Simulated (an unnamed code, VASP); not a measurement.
# Ge2W3 in VASP and in the unnamed code

Contents of INCAR:

```
SYSTEM = Ge2W3
ALGO = Normal
EDIFF = 1E-7
EDIFFG = -0.04
ENCUT = 500
GGA = PE
GGA_COMPAT = .False.
IBRION = 2
ISIF = 3
ISMEAR = 0
LASPH = .True.
LCHARG = .False.
LREAL = .False.
LWAVE = .False.
NELM = 120
NELMIN = 4
NSW = 90
PREC = Accurate
SIGMA = 0.1
```

Contents of KPOINTS:

```
k-points
0
Gamma
  6 6 6
  0 0 0
```

Contents of POSCAR:

```
Ge2W3
1.0
    2.3396396300      1.3507915700      4.9547325900
   -2.3396396300      1.3507915700      4.9547325900
    0.0000000000     -2.7015831400      4.9547325900
Ge W
2 3
Direct
    0.2000460000      0.2000460000      0.2000460000
    0.7999540000      0.7999540000      0.7999540000
    0.5957440100      0.5957440100      0.5957440100
    0.4042559900      0.4042559900      0.4042559900
    0.0000000000      0.0000000000      0.0000000000
```

Input for the unnamed code:

```yaml
crystal:
  lattice:
    - [2.33963963, 1.35079157, 4.95473259]
    - [-2.33963963, 1.35079157, 4.95473259]
    - [0.0, -2.70158314, 4.95473259]
  atoms:
    - { symbol: Ge, position: [0.200046, 0.200046, 0.200046] }
    - { symbol: Ge, position: [0.799954, 0.799954, 0.799954] }
    - { symbol: W, position: [0.59574401, 0.59574401, 0.59574401] }
    - { symbol: W, position: [0.40425599, 0.40425599, 0.40425599] }
    - { symbol: W, position: [0.0, 0.0, 0.0] }
basis:
  ecutwfc: 420
kpoints:
  mp_grid: { grid: [6, 6, 6] }
hamiltonian:
  xc: pbe
scf:
  occupations: { method: gaussian, width: 0.1 }
  lower_state_search: "off"
output:
  forces: true
  stress: true
  eigenvalues: true
relax:
  adjacent_minimum: "off"
  f_tol: 0.04
  max_steps: 70
  cell: { stress_tol: 0.4 }
```

Change from the starting cell: species swapped into the Li3Ga2 type (R-3m, No. 166).

Alike in both runs: task relaxation of cell and atoms; functional PBE; k mesh 6 × 6 × 6; occupations gaussian, width 0.1 eV; no spin polarisation.

|  | VASP | unnamed code |
| --- | --- | --- |
| version | VASP 6.6.1 | unnamed code |
| potentials or method | VASP PAW PBE potentials, release 64 (Ge_d, W_sv) | scalar-relativistic, plane waves, PAW |
| plane-wave cutoff (eV) | 500 | 420 |
| valence electrons in the cell | 70 | 70 |

The unnamed code gave:

| Quantity | Value |
| --- | --- |
| gap on the k mesh at the Fermi level, each at its own relaxed structure (eV) | none |
| relaxed volume (Å³/atom) | 16.07 |
| relaxed length of the cell vector where the two differ most in proportion (Å) | 5.133 |

Task: What did VASP give for the same quantities?

Result: gap on the k mesh at the Fermi level, each at its own relaxed structure (eV): none; relaxed volume (Å³/atom): 16.09; relaxed length of the cell vector where the two differ most in proportion (Å): 5.136.

A gap of «none» marks a metal or a gap that the smearing closes.

Spin-orbit coupling is off throughout.

Cost of the runs:

- unnamed code: 97 s of wall time on 1 thread of an Intel Xeon at 2.5 GHz (Skylake/Cascade Lake), started by `dft run input.yaml --threads 1 --pin off --max-ram 2560MiB --backend cpu --events-out ev --progress --plain --runs-dir out`.

Each time is that of a single run on a host shared with other jobs, which can slow it. The unnamed code's time covers its whole relaxation, of 7 steps. The unnamed code was a development build. These times show the scale of the cost.
